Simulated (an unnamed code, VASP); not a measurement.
**Two plane-wave programs on CoSn3**

The input INCAR:

```
SYSTEM = CoSn3
  ALGO = Normal
  EDIFF = 1E-7
  ENCUT = 520
  GGA = PS
  ISIF = 2
  ISMEAR = 0
  ISPIN = 2
  KPAR = 4
  LASPH = .True.
  LCHARG = .False.
  LMAXMIX = 4
  LORBIT = 11
  LREAL = .False.
  LWAVE = .False.
  MAGMOM = 0 0 0 0 0 0 2 -2
  NBANDS = 65
  NELM = 150
  PREC = Accurate
  SIGMA = 0.1
```

The input KPOINTS:

```
k-points
0
Gamma
  10 10 5
  0 0 0
```

Contents of POSCAR:

```
CoSn3
1.0
    4.3976643260      0.0000000000      4.3976643260
    0.0000000000      4.3976643260      4.3976643260
    0.0000000000      0.0000000000      8.7953286520
Sn Co
6 2
Direct
    0.0000000000      0.5000000000      0.0000000000
    0.5000000000      0.0000000000      0.0000000000
    0.5000000000      0.5000000000      0.5000000000
    0.0000000000      0.5000000000      0.5000000000
    0.5000000000      0.0000000000      0.5000000000
    0.5000000000      0.5000000000      0.0000000000
    0.0000000000      1.0000000000      1.0000000000
    0.0000000000      1.0000000000      0.5000000000
```

Input for the unnamed code:

```yaml
crystal:
  lattice:
    - [4.3976643244, 0.0, 4.3976643244]
    - [0.0, 4.3976643244, 4.3976643244]
    - [0.0, 0.0, 8.7953286487]
  atoms:
    - { symbol: Sn, position: [1.0, 0.5, 0.0] }
    - { symbol: Sn, position: [0.5, 1.0, 0.0] }
    - { symbol: Sn, position: [0.5, 0.5, 0.5] }
    - { symbol: Co, position: [0.0, 0.0, 1.0], spin: 2.0 }
    - { symbol: Sn, position: [1.0, 0.5, 0.5] }
    - { symbol: Sn, position: [0.5, 1.0, 0.5] }
    - { symbol: Sn, position: [0.5, 0.5, 0.0] }
    - { symbol: Co, position: [0.0, 0.0, 0.5], spin: -2.0 }
basis:
  ecutwfc: 420
kpoints:
  mp_grid: { grid: [10, 10, 5] }
hamiltonian:
  xc: pbesol
scf:
  occupations: { method: gaussian, width: 0.1 }
  lower_state_search: "off"
output:
  forces: true
  stress: true
  eigenvalues: true
  populations: true
magnetization:
  spin_polarized: true
```

Alike in both runs: task single point; functional PBEsol; k mesh 10 × 10 × 5; occupations gaussian, width 0.1 eV; collinear spin.

```csv
,VASP,unnamed code
version,VASP 6.6.1,unnamed code
potentials or method,"VASP PAW PBE potentials, release 64 (Sn_d, Co)","scalar-relativistic, plane waves, PAW"
plane-wave cutoff (eV),520,420
valence electrons in the cell,102,118
```

|  | VASP | unnamed code | unnamed code less VASP |
| --- | --- | --- | --- |
| gap on the k mesh at the Fermi level (eV) | none | none | - |
| pressure (GPa) | -0.1 | 0.0 | +0.07 |
| net moment per atom (μB) | 0.00 | 0.00 | 0.000 |
| size of the moment on the site where the two differ most (μB) | 1.31 | 1.35 | +0.038 |

VASP's potentials were made for PBE, not for PBEsol. Site moments also hang on the region over which each program counts them. A gap of «none» marks a metal or a gap that the smearing closes. With one functional, cell and mesh, what is left measures potentials, basis and numerics. VASP's potentials hold 102 valence electrons a cell and the unnamed code's 118, so a difference there can come from the potentials and not from the codes.

Time and hardware:

|  | unnamed code | VASP |
| --- | --- | --- |
| wall time | 44 s | not given |
| run on | 1 thread | 4 cores (one MPI rank each) |
| processor | AMD EPYC 7R43 (Zen 3) | Intel Xeon 6975P-C (Granite Rapids) |
| launch command | `dft run input.yaml --threads 1 --pin off --max-ram 2560MiB --backend cpu --events-out ev --progress --plain --runs-dir out` | `mpirun -np 4 vasp_std > vasp.out` |

Each time is that of a single run on a host shared with other jobs, which can slow it. A run may also have computed things that aren't shown. The unnamed code was a development build.
